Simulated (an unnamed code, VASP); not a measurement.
# KCl in VASP and in the unnamed code

```xyz
2
Lattice="0.0000 3.2202 3.2202 3.2202 0.0000 3.2202 3.2202 3.2202 0.0000" Properties=species:S:1:pos:R:3 pbc="T T T"
K     0.0000    0.0000    0.0000
Cl    3.2202    3.2202    3.2202
```

Alike in both runs: task single point; functional PBE; k mesh 6 × 6 × 6; occupations gaussian, width 0.1 eV; no spin polarisation.

```csv
,VASP,unnamed code
version,VASP 6.6.1,unnamed code
potentials or method,"VASP PAW PBE potentials, release 64 (K_sv, Cl), cutoff 500 eV","scalar-relativistic, plane waves, PAW"
valence electrons in the cell,16,16
```

```csv
,VASP,unnamed code,unnamed code less VASP
gap on the k mesh at the Fermi level (eV),4.96,4.96,+0.002
least direct gap on the mesh (eV),4.96,4.96,+0.002
pressure (GPa),-0.4,-0.4,0.00
```

Run times:

- unnamed code: 0.53 s of wall time on 1 thread (processor not recorded), started by `dft run input.yaml --threads 1 --pin off --max-ram 1331MiB --backend cpu --events-out ev --progress --plain --runs-dir out`.

Each run was timed once on a shared host, so it is rough. A time includes anything else that the run computed. The unnamed code was a development build. These times show the scale of the cost.
